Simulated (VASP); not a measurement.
Write the native input for VASP 6.6.1 that does the following.

```yaml
Task: relaxation of cell and atoms
Functional: LDA
Potentials_or_basis: VASP PAW LDA potentials, release 64 (Sr_sv)
Cutoff: 500 eV
k_mesh: 12 × 12 × 12
Occupations: fermi-dirac, width 0.05 eV
Spin: no spin polarisation
Dipole_correction: no
Further_INCAR_settings: ALGO = Normal; EDIFF = 1e-07; IBRION = 2; EDIFFG = -0.005; NSW = 60; ISIF = 3
```

The structure of Sr lies in POSCAR:

```
Sr
1.0
    0.0000000000      2.9028904989      2.9028904989
    2.9028904989      0.0000000000      2.9028904989
    2.9028904989      2.9028904989      0.0000000000
Sr
1
Direct
    0.0000000000      0.0000000000      0.0000000000
```

One way to write it, as run:

INCAR

```
SYSTEM = Sr
ALGO = Normal
EDIFF = 1E-7
EDIFFG = -0.005
ENCUT = 500
GGA = CA
GGA_COMPAT = .False.
IBRION = 2
ISIF = 3
ISMEAR = -1
LASPH = .True.
LCHARG = .False.
LREAL = .False.
LWAVE = .False.
NELM = 120
NELMIN = 4
NSW = 60
PREC = Accurate
SIGMA = 0.05
```

KPOINTS

```
k-points
0
Gamma
  12 12 12
  0 0 0
```

Potentials or basis: VASP PAW LDA potentials, release 64 (Sr_sv).

Launch:

```console
$ cat potpaw_LDA.64/Sr_sv/POTCAR > POTCAR
$ mpirun -np 1 vasp_std > vasp.out
```

It gave:

```yaml
Relaxed_volume: 48.63 Å³/atom
Relaxed_cell: a = 4.097 Å, b = 4.097 Å, c = 4.097 Å, α = 60.00°, β = 60.00°, γ = 60.00°
Space_group_after_relaxing_to_0.1_Å: Fm-3m (No. 225)
Energy_gained_by_relaxing: 0.1 meV/atom
Ionic_steps: 3
Pressure_after_relaxing: 0.0 GPa
```

It took 60 s on 1 thread of Intel Xeon 8481C, on a shared host, peak memory 0.17 GiB.
